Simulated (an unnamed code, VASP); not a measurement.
## Two plane-wave programs on TiTe2

```
CELL_PARAMETERS angstrom
3.76597 0.00000 0.00000
-1.88299 3.26143 0.00000
0.00000 0.00000 6.92143
ATOMIC_POSITIONS crystal
Ti 0.00000 0.00000 0.00000
Te 0.66667 0.33333 0.25063
Te 0.33333 0.66667 0.74937
```

Alike in both runs: functional PBE; k mesh 15 × 15 × 8; occupations fermi-dirac, width 0.15 eV; no spin polarisation.

The unnamed code relaxed the structure, and its values are those at the end. VASP's run is a single point on that final structure, the one shown.

```csv
,VASP,unnamed code
version,VASP 6.6.1,unnamed code
potentials or method,"VASP PAW PBE potentials, release 64 (Ti_sv, Te)","scalar-relativistic, plane waves, PAW"
plane-wave cutoff (eV),500,420
valence electrons in the cell,24,44
```

```tsv
	VASP	unnamed code	unnamed code less VASP
gap on the k mesh at the Fermi level (eV)	none	none	-
pressure (GPa)	0.0	0.0	+0.01
rms of the force components (eV/Å)	0.004	0.000	-0.0043
```

A gap of «none» marks a metal or a gap that the smearing closes. VASP's potentials hold 24 valence electrons a cell and the unnamed code's 44, so a difference there can come from the potentials and not from the codes.

Neither program's run includes spin-orbit coupling.

How long it took:

- unnamed code: 52 s of wall time on 4 threads of an Intel Xeon at 2.7 GHz, started by `dft run input.yaml --threads 4 --pin off --max-ram 10240MiB --backend cpu --events-out ev --progress --plain --runs-dir out`.

Each time is that of a single run on a shared host, so it is rough. The unnamed code's time covers its whole relaxation, of 7 steps. The unnamed code was a development build. These times show the scale of the cost.
